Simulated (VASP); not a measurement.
# Mg2BeS5 (P6mm) in VASP: single point with PBE

Aim: the single point of Mg2BeS5 with PBE.

All numbers are computed with VASP 6.6.1; they aren't measurements. Logs are shortened: lines on timing, memory, paths and dates and some standing lists are left out, and cuts for length are marked.

### Step 1. The cell of the first run

Symmetry: P6mm, No. 183, hexagonal system. Conventional cell: a = 5.495 Å, b = 5.495 Å, c = 7.690 Å, α = 90.00°, β = 90.00°, γ = 120.00°. Mg (site symmetry 3m) has 4 S at 2.30 to 2.50 Å within 3.0 Å. Within 3.6 Å of Be (site symmetry 6mm) lie 6 S at 2.75 Å. S (site symmetry 3m) has 1 Mg at 2.30 Å within 3.0 Å. S (site symmetry 2mm) has 2 Mg at 2.50 Å and 4 S at 2.75 Å and 2 Be at 2.75 Å within 3.3 Å.

The cell was generated, and may not be a known phase.

### Step 2. Single point, PBE

Input file INCAR:

```
ALGO = Normal ; EDIFF = 1E-6
ENCUT = 600 ; GGA = PE
GGA_COMPAT = F ; ISIF = 2
ISMEAR = 0 ; LASPH = T
LCHARG = F ; LREAL = F
LWAVE = F ; NBANDS = 28
NELM = 120 ; PREC = Accurate
SIGMA = 0.2
```

Input file KPOINTS:

```
k-points
0
Gamma
  4 4 3
```

Input file POSCAR:

```
Mg2BeS5
1.0
    5.4953623018      0.0000000030      0.0000000000
   -2.7476811535      4.7591233549      0.0000000000
    0.0000000000      0.0000000000      7.6895625629
Mg Be S
2 1 5
Direct
    0.3333333333      0.6666666667      0.7247049009
    0.6666666667      0.3333333333      0.7247049009
    0.0000000000      0.0000000000      0.4602799463
    0.3333333333      0.6666666667      1.0240555635
    0.6666666667      0.3333333333      1.0240555635
    0.5000000000      0.0000000000      0.4736402417
    0.0000000000      0.5000000000      0.4736402417
    0.5000000000      0.5000000000      0.4736402417
```

Potentials or basis: VASP PAW PBE potentials, release 64 (Mg, Be, S).

On the command line:

```bash
$ cat potpaw_PBE.64/Mg/POTCAR potpaw_PBE.64/Be/POTCAR potpaw_PBE.64/S/POTCAR > POTCAR
$ mpirun -np 1 vasp_std > vasp.out
```

OUTCAR:

```text
EDIFF = 1E-6
   ENCUT = 600
   GGA = PE
   ISIF = 2
   ISMEAR = 0
   LASPH = T
   LREAL = F
   NELM = 120
   PREC = Accurate

 ion  position               nearest neighbor table
   1  0.333  0.667  0.725-   4 2.30   7 2.50   6 2.50   8 2.50   2 3.17   2 3.17   2 3.17
   2  0.667  0.333  0.725-   5 2.30   7 2.50   6 2.50   8 2.50   1 3.17   1 3.17   1 3.17
   3  0.000  0.000  0.460-
   4  0.333  0.667  0.024-   1 2.30
   5  0.667  0.333  0.024-   2 2.30
   6  0.500  0.000  0.474-   1 2.50   2 2.50   7 2.75   7 2.75   8 2.75   8 2.75
   7  0.000  0.500  0.474-   1 2.50   2 2.50   8 2.75   8 2.75   6 2.75   6 2.75
   8  0.500  0.500  0.474-   1 2.50   2 2.50   7 2.75   7 2.75   6 2.75   6 2.75

  LATTYP: Found a hexagonal cell.
 ALAT       =     5.4953623018
 C/A-ratio  =     1.3992821839

  Lattice vectors:

 A1 = (   5.4953623018,   0.0000000030,   0.0000000000)
 A2 = (  -2.7476811535,   4.7591233549,   0.0000000000)
 A3 = (   0.0000000000,   0.0000000000,   7.6895625629)

Analysis of symmetry for initial positions (statically):
=====================================================================
 Subroutine PRICEL returns:
 Original cell was already a primitive cell.

 Routine SETGRP: Setting up the symmetry group for a
 hexagonal supercell.

 Subroutine GETGRP returns: Found 12 space group operations
 (whereof 12 operations were pure point group operations)
 out of a pool of 24 trial point group operations.

The static configuration has the point symmetry C_6v.

Analysis of symmetry for dynamics (positions and initial velocities):
=====================================================================
 Subroutine PRICEL returns:
 Original cell was already a primitive cell.

 Routine SETGRP: Setting up the symmetry group for a
 hexagonal supercell.

 Subroutine GETGRP returns: Found 12 space group operations
 (whereof 12 operations were pure point group operations)
 out of a pool of 24 trial point group operations.

The dynamic configuration has the point symmetry C_6v.

 Subroutine INISYM returns: Found 12 space group operations
 (whereof 12 operations are pure point group operations),
 and found     1 'primitive' translations

----------------------------------------------------------------------------------------

                                     Primitive cell

  volume of cell :     201.1060

  direct lattice vectors                    reciprocal lattice vectors
     5.495362302  0.000000003  0.000000000     0.181971623  0.105061366  0.000000000
    -2.747681153  4.759123355  0.000000000    -0.000000000  0.210122732  0.000000000
     0.000000000  0.000000000  7.689562563     0.000000000  0.000000000  0.130046409

  length of vectors
     5.495362302  5.495362302  7.689562563     0.210122732  0.210122732  0.130046409

  position of ions in fractional coordinates (direct lattice)
     0.333333333  0.666666667  0.724704901
     0.666666667  0.333333333  0.724704901
     0.000000000  0.000000000  0.460279946
     0.333333333  0.666666667  0.024055563
     0.666666667  0.333333333  0.024055563
     0.500000000  0.000000000  0.473640242
     0.000000000  0.500000000  0.473640242
     0.500000000  0.500000000  0.473640242

  ion indices of the primitive-cell ions
   primitive index   ion index
                 1           1
                 2           2
                 3           3
                 4           4
                 5           5
                 6           6
                 7           7
                 8           8

----------------------------------------------------------------------------------------

 KPOINTS: k-points

Automatic generation of k-mesh.
 Grid dimensions read from file:
 generate k-points for:    4    4    3

 Generating k-lattice:

  Cartesian coordinates                     Fractional coordinates (reciprocal lattice)
     0.045492906  0.026265341  0.000000000     0.250000000  0.000000000  0.000000000
    -0.000000000  0.052530683  0.000000000     0.000000000  0.250000000  0.000000000
     0.000000000  0.000000000  0.043348803     0.000000000  0.000000000  0.333333333

  Length of vectors
     0.052530683  0.052530683  0.043348803

  Shift w.r.t. Gamma in fractional coordinates (k-lattice)
     0.000000000  0.000000000  0.000000000

 Subroutine IBZKPT returns following result:
 ===========================================

 Found      8 irreducible k-points:

 Following reciprocal coordinates:
            Coordinates               Weight
  0.000000  0.000000  0.000000      1.000000
  0.250000 -0.000000  0.000000      6.000000
  0.500000 -0.000000  0.000000      3.000000
  0.250000  0.250000  0.000000      6.000000
  0.000000  0.000000  0.333333      2.000000
  0.250000 -0.000000  0.333333     12.000000
  0.500000 -0.000000  0.333333      6.000000
  0.250000  0.250000  0.333333     12.000000
   k-points           NKPTS =      8   k-points in BZ     NKDIM =      8   number of bands    NBANDS=     28
   number of dos      NEDOS =    301   number of ions     NIONS =      8
   total plane-waves  NPLWV = 147456
   dimension x,y,z NGX =    48 NGY =   48 NGZ =   64
   dimension x,y,z NGXF=    96 NGYF=   96 NGZF=  128
   ions per type =               2   1   5
   NGX,Y,Z   is equivalent  to a cutoff of  14.52, 14.52, 13.84 a.u.
   NGXF,Y,Z  is equivalent  to a cutoff of  29.04, 29.04, 27.67 a.u.
 SYSTEM =  unknown system
   PREC   = accura    normal or accurate (medium, high low for compatibility)
   ISTART =      0    job   : 0-new  1-cont  2-samecut
   ICHARG =      2    charge: 1-file 2-atom 10-const
   ISPIN  =      1    spin polarized calculation?
   LNONCOLLINEAR =      F non collinear calculations
   LSORBIT =      F    spin-orbit coupling
   LASPH  =      T    aspherical Exc in radial PAW
   ENCUT  =  600.0 eV  44.10 Ry    6.64 a.u.  10.98 10.98 15.36*2*pi/ulx,y,z
   NELM   =    120;   NELMIN=  2; NELMDL= -5     # of ELM steps
   EDIFF  = 0.1E-05   stopping-criterion for ELM
   LREAL  =      F    real-space projection
   EDIFFG = 0.1E-04   stopping-criterion for IOM
   NSW    =      0    number of steps for IOM
   IBRION =     -1    ionic relax: 0-MD 1-quasi-New 2-CG
   NFREE  =      0    steps in history (QN), initial steepest desc. (CG)
   ISIF   =      2    stress and relaxation
   ISYM   =      2    0-nonsym 1-usesym 2-fastsym
   POTIM  = 0.5000    time-step for ionic-motion
   TEBEG  =    0.0;   TEEND  =   0.0 temperature during run
   PSTRESS=    0.0 pullay stress
   NELECT =      36.0000    total number of electrons
   NUPDOWN=      -1.0000    fix difference up-down
   EMIN   =  10.00;   EMAX   =-10.00  energy-range for DOS
   EFERMI =   0.00;   METHOD = LEGACY
   ISMEAR =     0;   SIGMA  =   0.20  broadening in eV -4-tet -1-fermi 0-gaus
   EFERMI_NEDOS =   21; number of points for ismear=-14 and -15
   IALGO  =     38    algorithm
   IMIX   =      4    mixing-type and parameters
     AMIX     =   0.40;   BMIX     =  1.00
     AMIX_MAG =   1.60;   BMIX_MAG =  1.00
  volume/ion in A,a.u.               =      25.14       169.64
  Fermi-wavevector in a.u.,A,eV,Ry     =   0.922644  1.743544 11.582251  0.851271
  Thomas-Fermi vector in A             =   2.048193
   LORBIT       =      0    0 simple, 1 ext, 2 COOP (PROOUT), +10 PAW based schemes
   GGA     = PE    functional components
   LHFCALC =     F    Hartree Fock is set to
   AEXX    =    0.0000 exact exchange contribution
   IVDW    =     0    specifies the selected vdW correction
   LEPSILON=     F    determine dielectric tensor
   LRPA    =     F    only Hartree local field effects (RPA)
 non-spin polarized calculation
 Gauss-broadening in eV      SIGMA  =   0.20
  energy-cutoff  :      600.00
  volume of cell :      201.11
 maximum number of plane-waves:      6725
 NGX is ok and might be reduce to    48

 number of electron      36.0000001 magnetization

 Free energy of the ion-electron system (eV)
  ---------------------------------------------------
  ext. energy  EPLUGINS =         0.00000000
  ---------------------------------------------------
  free energy    TOTEN  =       -24.84415698 eV

  energy without entropy =      -24.76889881  energy(sigma->0) =      -24.80652790

 E-fermi :   1.9003     XC(G=0):  -7.9590

 val. band max:        1.8426317206   @ k =   0.0000   0.0000   0.0000
 cond. band min:       2.0198555887   @ k =   0.2500  -0.0000   0.3333
 fundamental gap:      0.1772238682
 Fermi energy:         1.9003296697

 k-point     1 :       0.0000    0.0000    0.0000
  band No.  band energies     occupation
      1     -12.8858      2.00000
      2     -10.0372      2.00000
      3      -9.7194      2.00000
      4      -9.7194      2.00000
      5      -8.7448      2.00000
      6      -5.0727      2.00000
[... 20 lines left out ...]
     27       6.9996      0.00000
     28       6.9996      0.00000

 k-point     2 :       0.2500   -0.0000    0.0000
  band No.  band energies     occupation
      1     -12.6204      2.00000
      2     -10.4313      2.00000
      3      -9.8948      2.00000
      4      -9.7912      2.00000
      5      -8.9346      2.00000
      6      -4.2946      2.00000
[... 20 lines left out ...]
     27       7.1484      0.00000
     28       7.5517      0.00000

 k-point     3 :       0.5000   -0.0000    0.0000
  band No.  band energies     occupation
      1     -12.1264      2.00000
      2     -11.2675      2.00000
      3      -9.8590      2.00000
      4      -9.6520      2.00000
      5      -9.2280      2.00000
      6      -4.1301      2.00000
[... 20 lines left out ...]
     27       7.3006      0.00000
     28       7.7911      0.00000

 k-point     4 :       0.2500    0.2500    0.0000
  band No.  band energies     occupation
      1     -12.1428      2.00000
      2     -11.2153      2.00000
      3      -9.9191      2.00000
      4      -9.6530      2.00000
      5      -9.2265      2.00000
      6      -3.2383      2.00000
[... 20 lines left out ...]
     27       6.7715      0.00000
     28       7.2118      0.00000

 k-point     5 :       0.0000    0.0000    0.3333
  band No.  band energies     occupation
      1     -12.8824      2.00000
      2     -10.0534      2.00000
      3      -9.7192      2.00000
      4      -9.7192      2.00000
      5      -8.7427      2.00000
      6      -5.0867      2.00000
[... 20 lines left out ...]
     27       6.5821      0.00000
     28       6.5821      0.00000

 k-point     6 :       0.2500   -0.0000    0.3333
  band No.  band energies     occupation
      1     -12.6170      2.00000
      2     -10.4285      2.00000
      3      -9.9100      2.00000
      4      -9.7910      2.00000
      5      -8.9398      2.00000
      6      -4.3030      2.00000
[... 20 lines left out ...]
     27       7.1923      0.00000
     28       7.3591      0.00000

 k-point     7 :       0.5000   -0.0000    0.3333
  band No.  band energies     occupation
      1     -12.1228      2.00000
      2     -11.2642      2.00000
      3      -9.8588      2.00000
      4      -9.6654      2.00000
      5      -9.2376      2.00000
      6      -4.1314      2.00000
[... 20 lines left out ...]
     27       7.3652      0.00000
     28       7.7991      0.00000

 k-point     8 :       0.2500    0.2500    0.3333
  band No.  band energies     occupation
      1     -12.1393      2.00000
      2     -11.2118      2.00000
      3      -9.9189      2.00000
      4      -9.6664      2.00000
      5      -9.2362      2.00000
      6      -3.2446      2.00000
[... 20 lines left out ...]
     27       6.7984      0.00000
     28       7.2575      0.00000

------------------------ aborting loop because EDIFF is reached ----------------------------------------

  FORCE on cell =-STRESS in cart. coord.  units (eV):
  Direction    XX          YY          ZZ          XY          YZ          ZX
  --------------------------------------------------------------------------------------
  -------------------------------------------------------------------------------------
  Total        0.0190433      0.0190433      0.4109477     -0.0000000      0.0000000      0.0000000
  in kB        0.1517150      0.1517150      3.2739517     -0.0000000      0.0000000      0.0000000
  external PRESSURE =       1.1924605 kB  Pullay stress =       0.0000000 kB

 VOLUME and BASIS-vectors are now :
 -----------------------------------------------------------------------------
  energy-cutoff  :      600.00
  volume of cell :      201.11
      direct lattice vectors                 reciprocal lattice vectors
     5.495362302  0.000000003  0.000000000     0.181971623  0.105061366  0.000000000
    -2.747681153  4.759123355  0.000000000    -0.000000000  0.210122732  0.000000000
     0.000000000  0.000000000  7.689562563     0.000000000  0.000000000  0.130046409

 POSITION                                       TOTAL-FORCE (eV/Angst)
 -----------------------------------------------------------------------------------
     -0.00000      3.17275      5.57266        -0.000000      0.000000     -0.016181
      2.74768      1.58637      5.57266        -0.000000      0.000000     -0.016181
      0.00000      0.00000      3.53935         0.000000     -0.000000      0.000918
     -0.00000      3.17275      0.18498        -0.000000      0.000000     -0.052117
      2.74768      1.58637      0.18498         0.000000     -0.000000     -0.052117
      2.74768      0.00000      3.64209        -0.000000      0.000000      0.045226
     -1.37384      2.37956      3.64209        -0.000000      0.000000      0.045226
      1.37384      2.37956      3.64209        -0.000000      0.000000      0.045226
 -----------------------------------------------------------------------------------
    total drift:                               -0.000000     -0.000000      0.000016

  FREE ENERGIE OF THE ION-ELECTRON SYSTEM (eV)
  ---------------------------------------------------
  free  energy   TOTEN  =       -24.8441569795 eV

  energy  without entropy=      -24.7688988137  energy(sigma->0) =      -24.80652790
```

It took 100 s on 1 thread of Intel Xeon 8481C, shared host; peak memory 0.4 GiB.

Results:

```yaml
Free_energy: -24.8442 eV
Pressure: 0.1 GPa
Largest_force: 0.052 eV/Å
Band_gap_on_the_k_mesh: 0.18 eV (least direct gap 0.34 eV)
```

Forces on the atoms (eV/Å):
```
Mg   0.000  0.000 -0.016
Mg   0.000  0.000 -0.016
Be   0.000  0.000  0.001
S    0.000  0.000 -0.052
S    0.000  0.000 -0.052
S    0.000  0.000  0.045
S    0.000  0.000  0.045
S    0.000  0.000  0.045
```

A k mesh can miss the band edges.
